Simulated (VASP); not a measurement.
Wanted: the native input for a VASP 6.6.1 run.

| Item | Value |
| --- | --- |
| Task | single point |
| Functional | PBE |
| Dispersion | D3(BJ) |
| Potentials or basis | VASP PAW PBE potentials, release 64 (Al, Ti_sv) |
| Cutoff | 400 eV |
| k mesh | 9 × 9 × 1 |
| Occupations | methfessel-paxton, width 0.1 eV |
| Spin | no spin polarisation |
| Dipole correction | yes |
| Further INCAR settings | ALGO = Normal; EDIFF = 1e-06; NBANDS = 50; NELMDL = -8 |

The structure of TiAl19 (md.u) lies in POSCAR:

```
TiAl19
1.0
    5.7145624455      0.0000000290      0.0000000000
   -2.8572812479      4.9489562348      0.0000000000
    0.0000000000      0.0000000000     21.3318491085
Al Ti
19 1
Direct
    0.0000427399      0.0000213700      0.2814745949
    0.0000000000      0.5000000000      0.2788031379
    0.4999786300      1.0000213700      0.2814745949
    0.4999786300      0.4999572601      0.2814745949
    0.3333333333      0.1666666667      0.3912844344
    0.3304560509      0.6652280254      0.3903190390
    0.8347719746      0.1695439491      0.3903190390
    0.8347719746      0.6652280254      0.3903190390
    0.6658939261      0.3329469630      0.4991673456
    0.6666666667      0.8333333333      0.4986777644
    0.1670530370      0.3329469630      0.4991673456
    0.1670530370      0.8341060739      0.4991673456
    0.0030339808      0.0015169904      0.6092065204
    0.4984830096      0.4969660192      0.6092065204
    0.4984830096      0.0015169904      0.6092065204
    0.3297954936      0.6648977468      0.7191833635
    0.3333333333      0.1666666667      0.7276766888
    0.8351022532      0.6648977468      0.7191833635
    0.8351022532      0.1702045064      0.7191833635
    0.0000000000      0.5000000000      0.6054865356
```

The input as run:

INCAR

```
PREC = Accurate
ENCUT = 400
EDIFF = 1E-6
ISMEAR = 1
SIGMA = 0.1
LREAL = F
LASPH = T
NELM = 120
ALGO = Normal
ISIF = 2
LWAVE = F
LCHARG = F
LDIPOL = T
IDIPOL = 3
DIPOL = 0.5 0.5 0.500
GGA = PE
IVDW = 12
NBANDS = 50
GGA_COMPAT = F
NELMDL = -8
```

KPOINTS

```
regular mesh
0
Gamma
  9 9 1
```

Potentials or basis: VASP PAW PBE potentials, release 64 (Al, Ti_sv).

Command:

```sh
$ cat potpaw_PBE.64/Al/POTCAR potpaw_PBE.64/Ti_sv/POTCAR > POTCAR
$ mpirun -np 1 vasp_std > vasp.out
```

It gave:

```json
{
  "Largest force": "0.094 eV/Å",
  "Dispersion energy per atom": "-0.281 eV"
}
```

It took 13 min on 1 thread of Intel Xeon 6975P-C, with other jobs on the host, peak memory 0.61 GiB.
